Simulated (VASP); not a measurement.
Set up this calculation in VASP 6.6.1, as the native input.

```
Task                   : single point
Functional             : PBE
Potentials or basis    : VASP PAW PBE potentials, release 64 (Zr_sv, Sc_sv, O)
Cutoff                 : 600 eV
k mesh                 : 12 × 12 × 4
Occupations            : gaussian, width 0.1 eV
Spin                   : no spin polarisation
Dipole correction      : no
Further INCAR settings : ALGO = Normal; EDIFF = 1e-06; NBANDS = 42
```

The structure of Zr4ScO lies in POSCAR:

```
Zr4ScO
1.0
    2.9930490042      0.0000000000      0.0000000000
    0.0000000000      2.9930490042      0.0000000000
    0.0000000000      0.0000000000     13.0094289760
Zr Sc O
4 1 1
Direct
    0.5000000000      0.5000000000      0.1980058672
    0.0000000000      0.0000000000      0.6140102323
    0.0000000000      0.0000000000      0.3859897677
    0.5000000000      0.5000000000      0.8019941328
    0.0000000000      0.0000000000      0.0000000000
    0.5000000000      0.5000000000      0.5000000000
```

The cell was generated, and may not be a known phase.

One way to write it, as run:

INCAR

```
SYSTEM = Zr4ScO
ALGO     = Normal         ! electronic algorithm
EDIFF    = 1E-6           ! SCF threshold, eV
ENCUT    = 600            ! plane-wave cutoff, eV
GGA      = PE             ! functional
GGA_COMPAT= .False.      
ISIF     = 2              ! what is computed and relaxed
ISMEAR   = 0              ! smearing method
LASPH    = .True.         ! aspherical terms in the spheres
LCHARG   = .True.         ! write CHGCAR
LELF     = .True.         ! ELF
LREAL    = .False.        ! projectors in reciprocal space
LVHAR    = .True.       
LWAVE    = .False.        ! write WAVECAR
NBANDS   = 42             ! bands
NELM     = 120            ! most SCF steps
PREC     = Accurate       ! precision mode
SIGMA    = 0.1            ! smearing width, eV
```

KPOINTS

```
k-points
0
Gamma
  12 12 4
  0 0 0
```

Potentials or basis: VASP PAW PBE potentials, release 64 (Zr_sv, Sc_sv, O).

The run is started by

```sh
$ cat potpaw_PBE.64/Zr_sv/POTCAR potpaw_PBE.64/Sc_sv/POTCAR potpaw_PBE.64/O/POTCAR > POTCAR
$ mpirun -np 1 vasp_std > vasp.out
```

It gave:

- Pressure: 0.0 GPa
- Largest force: 0.011 eV/Å
- Band gap on the k mesh: zero (an odd number of electrons rules out a gap without spin polarisation)

It took 11 min on 1 thread of Intel(R) Xeon(R) 6975P-C (Granite Rapids), on a shared host, peak memory 0.55 GiB.
